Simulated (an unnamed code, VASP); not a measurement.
# Two plane-wave programs on BaTiO3

INCAR

```
SYSTEM = BaTiO3
ALGO     = Normal         ! electronic algorithm
EDIFF    = 1E-6           ! SCF threshold, eV
ENCUT    = 1340           ! plane-wave cutoff, eV
GGA      = PE             ! functional
GGA_COMPAT= .FALSE.      
ISIF     = 2              ! what is computed and relaxed
ISMEAR   = 0              ! smearing method
LASPH    = .TRUE.         ! aspherical terms in the spheres
LCHARG   = .FALSE.        ! write CHGCAR
LREAL    = .FALSE.        ! projectors in reciprocal space
LWAVE    = .FALSE.        ! write WAVECAR
NBANDS   = 28             ! bands
NELM     = 120            ! most SCF steps
PREC     = Accurate       ! precision mode
SIGMA    = 0.05           ! smearing width, eV
```

Contents of KPOINTS:

```
k-points
0
G
  8 8 8
  0 0 0
```

Contents of POSCAR:

```
BaTiO3
1.0
    4.1325087776      0.0000000000      0.0000000000
    0.0000000000      4.1325087776      0.0000000000
    0.0000000000      0.0000000000      3.8019548602
Ba Ti O
1 1 3
Direct
    0.0000000000      0.0000000000      0.0000000000
    0.5000000000      0.5000000000      0.5000000000
    0.5000000000      0.5000000000      0.0000000000
    0.5000000000      0.0000000000      0.5000000000
    0.0000000000      0.5000000000      0.5000000000
```

Input for the unnamed code:

```yaml
crystal:
  lattice:
    - [4.1325087776, 0.0, 0.0]
    - [0.0, 4.1325087776, 0.0]
    - [0.0, 0.0, 3.8019548602]
  atoms:
    - { symbol: Ba, position: [0.0, 0.0, 0.0] }
    - { symbol: Ti, position: [0.5, 0.5, 0.5] }
    - { symbol: O, position: [0.5, 0.5, 0.0] }
    - { symbol: O, position: [0.5, 0.0, 0.5] }
    - { symbol: O, position: [0.0, 0.5, 0.5] }
basis:
  ecutwfc: 420
kpoints:
  mp_grid: { grid: [8, 8, 8] }
hamiltonian:
  xc: pbe
scf:
  occupations: { method: gaussian, width: 0.05 }
output:
  forces: true
  stress: true
  eigenvalues: true
```

Alike in both runs: task single point; functional PBE; k mesh 8 × 8 × 8; occupations gaussian, width 0.05 eV; no spin polarisation.

```csv
,VASP,unnamed code
version,VASP 6.6.1,unnamed code
potentials or method,"VASP PAW PBE potentials, release 64 (Ba_sv, Ti_sv, O_h)","scalar-relativistic, plane waves, PAW"
plane-wave cutoff (eV),1340,420
valence electrons in the cell,40,40
```

|  | VASP | unnamed code | unnamed code less VASP |
| --- | --- | --- | --- |
| gap on the k mesh at the Fermi level (eV) | 1.55 | 1.61 | +0.056 |
| least direct gap on the mesh (eV) | 1.72 | 1.75 | +0.035 |
| pressure (GPa) | 3.2 | 1.6 | -1.57 |
| traceless stress, the component that is largest in VASP (GPa) | 11.80 | 11.51 | -0.286 |

Spin-orbit coupling is off throughout.

Run times:

|  | unnamed code | VASP |
| --- | --- | --- |
| wall time | 10 s | not given |
| run on | 1 thread | 1 core |
| processor | AMD EPYC 7R43 (Zen 3) | Intel Xeon Platinum 8259CL (Skylake/Cascade Lake) |
| launch command | `dft run input.yaml --threads 1 --pin off --max-ram 2560MiB --backend cpu --events-out ev --progress --plain --runs-dir out` | `mpirun -np 1 vasp_std > vasp.out` |

Each time is that of a single run on a host shared with other jobs, which can slow it. A time includes anything else that the run computed. The unnamed code was a development build. These times show the scale of the cost.
